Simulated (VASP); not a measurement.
# ZnO in VASP: a series of runs, part 2 of 2

VASP 6.6.1. The steps go on from the part before.

**4. Single point, PBE+D3(BJ)**

Contents of INCAR:

```
SYSTEM = ZnO
PREC = Accurate ; ENCUT = 520
EDIFF = 1E-6 ; ISMEAR = 0
SIGMA = 0.05 ; LREAL = .False.
LASPH = .True. ; NELM = 120
ALGO = Normal ; ISIF = 2
LWAVE = .False. ; LCHARG = .False.
LDIPOL = .True. ; IDIPOL = 3
DIPOL = 0.5 0.5 0.409 ; GGA = PE
IVDW = 12 ; NBANDS = 26
GGA_COMPAT = .False. ; NELMDL = -8
```

Contents of KPOINTS:

```
Automatic mesh
0
Gamma
  9 9 1
  0 0 0
```

Contents of POSCAR:

```
ZnO
1.0
    3.2718507662      0.0000000000      0.0000000000
   -1.6359253831      2.8335058809      0.0000000000
    0.0000000000      0.0000000000     17.5000000000
Zn O
2 2
Direct
    0.3333333333      0.6666666667      0.2571428571
    0.3333333333      0.6666666667      0.5600000000
    0.6666666667      0.3333333333      0.2571428571
    0.0000000000      1.0000000000      0.5600000000
```

Started as:

```console
$ cat potpaw_PBE.64/Zn/POTCAR potpaw_PBE.64/O/POTCAR > POTCAR
$ mpirun -np 1 vasp_std > vasp.out
```

Wall time 37 s (1 thread of Intel Xeon 8481C, shared host); peak memory 0.29 GiB.

The run converged. Its results:

* Free energy: -17.3235 eV
* Largest force: 0.025 eV/Å
* Band gap on the k mesh: 1.49 eV
* Dispersion energy per atom: -0.091 eV

Forces in eV/Å, atoms in the order of the input:
```
Zn   0.000  0.000  0.025
Zn   0.000  0.000 -0.025
O    0.000  0.000  0.005
O    0.000  0.000 -0.005
```

Levels at points of the mesh, in eV from the valence-band top:
| k point | band 14 | band 15 | band 16 | band 17 | band 18 | band 19 | band 20 | band 21 | band 22 | band 23 |
| --- | --- | --- | --- | --- | --- | --- | --- | --- | --- | --- |
| (0.00, 0.00, 0.00) | -2.53 | 0.00 | 0.00 | 0.00 | 0.00 | 1.49 | 1.85 | 4.32 | 5.03 | 5.41 |

**5. Single point, PBE+D3(BJ)**

Contents of INCAR:

```
ALGO     = Normal         # electronic algorithm
DIPOL    = 0.5 0.5 0.391
EDIFF    = 1E-6           # SCF threshold, eV
ENCUT    = 520            # plane-wave cutoff, eV
GGA      = PE             # functional
GGA_COMPAT= F            
IDIPOL   = 3            
ISIF     = 2              # what is computed and relaxed
ISMEAR   = 0              # smearing method
IVDW     = 12             # dispersion correction
LASPH    = T              # aspherical terms in the spheres
LCHARG   = F              # write CHGCAR
LDIPOL   = T            
LREAL    = F              # projectors in reciprocal space
LWAVE    = F              # write WAVECAR
NBANDS   = 26             # bands
NELM     = 120            # most SCF steps
NELMDL   = -8           
PREC     = Accurate       # precision mode
SIGMA    = 0.05           # smearing width, eV
```

Contents of KPOINTS:

```
k-points
0
Gamma
  9 9 1
```

Contents of POSCAR:

```
ZnO
1.0
    3.2718507662      0.0000000000      0.0000000000
   -1.6359253831      2.8335058809      0.0000000000
    0.0000000000      0.0000000000     17.5000000000
Zn O
2 2
Direct
    0.3333333333      0.6666666667      0.2571428571
    0.3333333333      0.6666666667      0.5257142857
    0.6666666667      0.3333333333      0.2571428571
    0.0000000000      1.0000000000      0.5257142857
```

Potentials or basis: VASP PAW PBE potentials, release 64 (Zn, O).

Started as:

```console
$ cat potpaw_PBE.64/Zn/POTCAR potpaw_PBE.64/O/POTCAR > POTCAR
$ mpirun -np 1 vasp_std > vasp.out
```

OUTCAR:

```text
EDIFF = 1E-6
   ENCUT = 520
   GGA = PE
   ISIF = 2
   ISMEAR = 0
   IVDW = 12
   LASPH = T
   LREAL = F
   NELM = 120
   NELMDL = -8
   PREC = Accurate
 IVDW          = 12

 ion  position               nearest neighbor table
   1  0.333  0.667  0.257-   3 1.89   3 1.89   3 1.89
   2  0.333  0.667  0.526-   4 1.89   4 1.89   4 1.89
   3  0.667  0.333  0.257-   1 1.89   1 1.89   1 1.89
   4  0.000  0.000  0.526-   2 1.89   2 1.89   2 1.89

  LATTYP: Found a hexagonal cell.
 ALAT       =     3.2718507662
 C/A-ratio  =     5.3486547066

  Lattice vectors:

 A1 = (   3.2718507662,   0.0000000000,   0.0000000000)
 A2 = (  -1.6359253831,   2.8335058809,   0.0000000000)
 A3 = (   0.0000000000,   0.0000000000,  17.5000000000)

Analysis of symmetry for initial positions (statically):
=====================================================================
 Subroutine PRICEL returns:
 Original cell was already a primitive cell.

 Routine SETGRP: Setting up the symmetry group for a
 hexagonal supercell.

 Subroutine GETGRP returns: Found 12 space group operations
 (whereof  6 operations were pure point group operations)
 out of a pool of 24 trial point group operations.

The static configuration has the point symmetry C_3v.
 The point group associated with its full space group is D_3d.

Analysis of symmetry for dynamics (positions and initial velocities):
=====================================================================
 Subroutine PRICEL returns:
 Original cell was already a primitive cell.

 Routine SETGRP: Setting up the symmetry group for a
 hexagonal supercell.

 Subroutine GETGRP returns: Found 12 space group operations
 (whereof  6 operations were pure point group operations)
 out of a pool of 24 trial point group operations.

The dynamic configuration has the point symmetry C_3v.
 The point group associated with its full space group is D_3d.

 Subroutine INISYM returns: Found 12 space group operations
 (whereof  6 operations are pure point group operations),
 and found     1 'primitive' translations

----------------------------------------------------------------------------------------

                                     Primitive cell

  volume of cell :     162.2391

  direct lattice vectors                    reciprocal lattice vectors
     3.271850766  0.000000000  0.000000000     0.305637412  0.176459842  0.000000000
    -1.635925383  2.833505881  0.000000000     0.000000000  0.352919684  0.000000000
     0.000000000  0.000000000 17.500000000     0.000000000  0.000000000  0.057142857

  length of vectors
     3.271850766  3.271850766 17.500000000     0.352919684  0.352919684  0.057142857

  position of ions in fractional coordinates (direct lattice)
     0.333333333  0.666666667  0.257142857
     0.333333333  0.666666667  0.525714286
     0.666666667  0.333333333  0.257142857
     0.000000000  0.000000000  0.525714286

  ion indices of the primitive-cell ions
   primitive index   ion index
                 1           1
                 2           2
                 3           3
                 4           4

----------------------------------------------------------------------------------------

[... 34 lines left out ...]
  0.444444  0.111111  0.000000      6.000000
  0.222222  0.222222  0.000000      6.000000
  0.333333  0.222222  0.000000     12.000000
  0.333333  0.333333  0.000000      2.000000
   k-points           NKPTS =     12   k-points in BZ     NKDIM =     12   number of bands    NBANDS=     26
   number of dos      NEDOS =    301   number of ions     NIONS =      4
   total plane-waves  NPLWV =  80640
   dimension x,y,z NGX =    24 NGY =   24 NGZ =  140
   dimension x,y,z NGXF=    48 NGYF=   48 NGZF=  280
   ions per type =               2   2
   NGX,Y,Z   is equivalent  to a cutoff of  12.19, 12.19, 13.30 a.u.
   NGXF,Y,Z  is equivalent  to a cutoff of  24.39, 24.39, 26.60 a.u.
 SYSTEM =  unknown system
   PREC   = accura    normal or accurate (medium, high low for compatibility)
   ISTART =      0    job   : 0-new  1-cont  2-samecut
   ICHARG =      2    charge: 1-file 2-atom 10-const
   ISPIN  =      1    spin polarized calculation?
   LNONCOLLINEAR =      F non collinear calculations
   LSORBIT =      F    spin-orbit coupling
   LASPH  =      T    aspherical Exc in radial PAW
   ENCUT  =  520.0 eV  38.22 Ry    6.18 a.u.   6.08  6.08 32.54*2*pi/ulx,y,z
   NELM   =    120;   NELMIN=  2; NELMDL= -8     # of ELM steps
   EDIFF  = 0.1E-05   stopping-criterion for ELM
   LREAL  =      F    real-space projection
   EDIFFG = 0.1E-04   stopping-criterion for IOM
   NSW    =      0    number of steps for IOM
   IBRION =     -1    ionic relax: 0-MD 1-quasi-New 2-CG
   NFREE  =      0    steps in history (QN), initial steepest desc. (CG)
   ISIF   =      2    stress and relaxation
   ISYM   =      2    0-nonsym 1-usesym 2-fastsym
   POTIM  = 0.5000    time-step for ionic-motion
   TEBEG  =    0.0;   TEEND  =   0.0 temperature during run
   PSTRESS=    0.0 pullay stress
   NELECT =      36.0000    total number of electrons
   NUPDOWN=      -1.0000    fix difference up-down
   EMIN   =  10.00;   EMAX   =-10.00  energy-range for DOS
   EFERMI =   0.00;   METHOD = LEGACY
   ISMEAR =     0;   SIGMA  =   0.05  broadening in eV -4-tet -1-fermi 0-gaus
   EFERMI_NEDOS =   21; number of points for ismear=-14 and -15
   IALGO  =     38    algorithm
   IMIX   =      4    mixing-type and parameters
     AMIX     =   0.40;   BMIX     =  1.00
     AMIX_MAG =   1.60;   BMIX_MAG =  1.00
  volume/ion in A,a.u.               =      40.56       273.71
  Fermi-wavevector in a.u.,A,eV,Ry     =   0.991114  1.872935 13.365108  0.982308
  Thomas-Fermi vector in A             =   2.122833
   LORBIT       =      0    0 simple, 1 ext, 2 COOP (PROOUT), +10 PAW based schemes
   GGA     = PE    functional components
   LHFCALC =     F    Hartree Fock is set to
   AEXX    =    0.0000 exact exchange contribution
   IVDW    =    12    specifies the selected vdW correction
   LEPSILON=     F    determine dielectric tensor
   LRPA    =     F    only Hartree local field effects (RPA)
 non-spin polarized calculation
 Gauss-broadening in eV      SIGMA  =   0.05
  energy-cutoff  :      520.00
  volume of cell :      162.24
 maximum number of plane-waves:      4400
   NGX = 13   NGY = 13   NGZ = 65

 dipolmoment           0.000000      0.000000      0.000077 electrons x Angstroem

 number of electron      36.0000051 magnetization

 dipolmoment           0.000000      0.000000     -0.000003 electrons x Angstroem

 Free energy of the ion-electron system (eV)
  ---------------------------------------------------
  ext. energy  EPLUGINS =         0.00000000
  ---------------------------------------------------
  free energy    TOTEN  =       -16.96020449 eV

  energy without entropy =      -16.96020449  energy(sigma->0) =      -16.96020449

 E-fermi :  -3.0553     XC(G=0):  -4.2730

 val. band max:       -3.3189770403   @ k =   0.0000   0.0000   0.0000
 cond. band min:      -1.9011745414   @ k =   0.0000   0.0000   0.0000
 fundamental gap:      1.4178024989
 Fermi energy:        -3.0553080665

 k-point     1 :       0.0000    0.0000    0.0000
  band No.  band energies     occupation
      1     -20.8567      2.00000
      2     -20.8536      2.00000
      3      -9.4940      2.00000
      4      -9.4940      2.00000
      5      -9.4937      2.00000
      6      -9.4937      2.00000
[... 337 lines left out ...]
     25       6.1278      0.00000
     26       6.1279      0.00000

------------------------ aborting loop because EDIFF is reached ----------------------------------------

 vacuum level on the upper side and lower side of the slab       (xc-potential included)        -0.115        -0.113

 Edisp (eV)   -0.38700

 E8    (eV) :    -0.1488

  FORCE on cell =-STRESS in cart. coord.  units (eV):
  Direction    XX          YY          ZZ          XY          YZ          ZX
  --------------------------------------------------------------------------------------
  -------------------------------------------------------------------------------------
  Total       0.40124     0.40124    -0.28256    -0.00000    -0.00000     0.00000
  in kB       3.96236     3.96236    -2.79040    -0.00000    -0.00000     0.00000
  external pressure =        1.71 kB  Pullay stress =        0.00 kB

 VOLUME and BASIS-vectors are now :
 -----------------------------------------------------------------------------
  energy-cutoff  :      520.00
  volume of cell :      162.24
      direct lattice vectors                 reciprocal lattice vectors
     3.271850766  0.000000000  0.000000000     0.305637412  0.176459842  0.000000000
    -1.635925383  2.833505881  0.000000000     0.000000000  0.352919684  0.000000000
     0.000000000  0.000000000 17.500000000     0.000000000  0.000000000  0.057142857

 POSITION                                       TOTAL-FORCE (eV/Angst)
 -----------------------------------------------------------------------------------
     -0.00000      1.88900      4.50000         0.000000     -0.000000      0.043655
     -0.00000      1.88900      9.20000         0.000000      0.000000     -0.043655
      1.63593      0.94450      4.50000         0.000000     -0.000000      0.006799
      0.00000      0.00000      9.20000        -0.000000      0.000000     -0.006799
 -----------------------------------------------------------------------------------
    total drift:                                0.000000      0.000001     -0.000044

  FREE ENERGIE OF THE ION-ELECTRON SYSTEM (eV)
  ---------------------------------------------------
  free  energy   TOTEN  =       -17.3472075179 eV

  energy  without entropy=      -17.3472075179  energy(sigma->0) =      -17.34720752

 vacuum level on the upper side and lower side of the slab         1.835         1.844
```

Run time: 55 s. Hardware: 1 thread of Intel Xeon 8481C, shared host; peak memory 0.29 GiB.

What came out:

```
Free energy                : -17.3472 eV
Largest force              : 0.044 eV/Å
Band gap on the k mesh     : 1.42 eV
Dispersion energy per atom : -0.097 eV
```

Forces in eV/Å, atoms in the order of the input:
```
Zn   0.000  0.000  0.044
Zn   0.000  0.000 -0.044
O    0.000  0.000  0.007
O    0.000  0.000 -0.007
```

**6. Single point, PBE+D3(BJ) (layers slid over each other)**

Contents of INCAR:

```
SYSTEM = ZnO
  ALGO = Normal
  DIPOL = 0.5 0.5 0.372
  EDIFF = 1E-6
  ENCUT = 520
  GGA = PE
  GGA_COMPAT = .FALSE.
  IDIPOL = 3
  ISIF = 2
  ISMEAR = 0
  IVDW = 12
  LASPH = .TRUE.
  LCHARG = .FALSE.
  LDIPOL = .TRUE.
  LREAL = .FALSE.
  LWAVE = .FALSE.
  NBANDS = 26
  NELM = 120
  NELMDL = -8
  PREC = Accurate
  SIGMA = 0.05
```

Contents of KPOINTS:

```
k-points
0
G
  9 9 1
  0 0 0
```

Contents of POSCAR:

```
ZnO
1.0
    3.2718507662      0.0000000000      0.0000000000
   -1.6359253831      2.8335058809      0.0000000000
    0.0000000000      0.0000000000     17.5000000000
Zn O
2 2
Direct
    0.3333333333      0.6666666667      0.2571428571
    1.0000000000      0.0000000000      0.4868571429
    0.6666666667      0.3333333333      0.2571428571
    0.6666666667      0.3333333333      0.4868571429
```

Potentials or basis: VASP PAW PBE potentials, release 64 (Zn, O).

Started as:

```console
$ cat potpaw_PBE.64/Zn/POTCAR potpaw_PBE.64/O/POTCAR > POTCAR
$ mpirun -np 1 vasp_std > vasp.out
```

Wall time 1.7 min (1 thread of Intel Xeon 8481C, shared host); peak memory 0.29 GiB.

It converged, with:

* Free energy: -17.3855 eV
* Largest force: 0.069 eV/Å
* Band gap on the k mesh: 1.31 eV
* Dispersion energy per atom: -0.107 eV

Forces on the atoms (eV/Å):
```
Zn   0.000  0.000  0.069
Zn   0.000  0.000 -0.069
O    0.000  0.000 -0.006
O    0.000  0.000  0.006
```

Levels at points of the mesh, in eV from the valence-band top:
```tsv
k point	band 16	band 17	band 18	band 19	band 20	band 21
(0.00, 0.00, 0.00)	-0.01	0.00	0.00	1.31	2.16	4.48
```

Caveat: the cell differs from its parent crystal (layers slid over each other).

**7. Overview**

```tsv
cell	gap on the mesh (eV)	largest force (eV/Å)
as given, atomic positions A	1.28	0.08
as given, atomic positions B	1.31	0.12
as given, atomic positions C	1.49	0.02
as given, atomic positions D	1.42	0.04
as given, atomic positions E	1.31	0.07
```

Alike in all rows: task single point; level PBE+D3(BJ); potentials or basis VASP PAW PBE potentials, release 64 (Zn, O); no spin polarisation; k mesh 9 × 9 × 1; cutoff (eV) 520; smearing gaussian 0.05 eV.

Absolute energies hang on the potentials; compare differences alone.
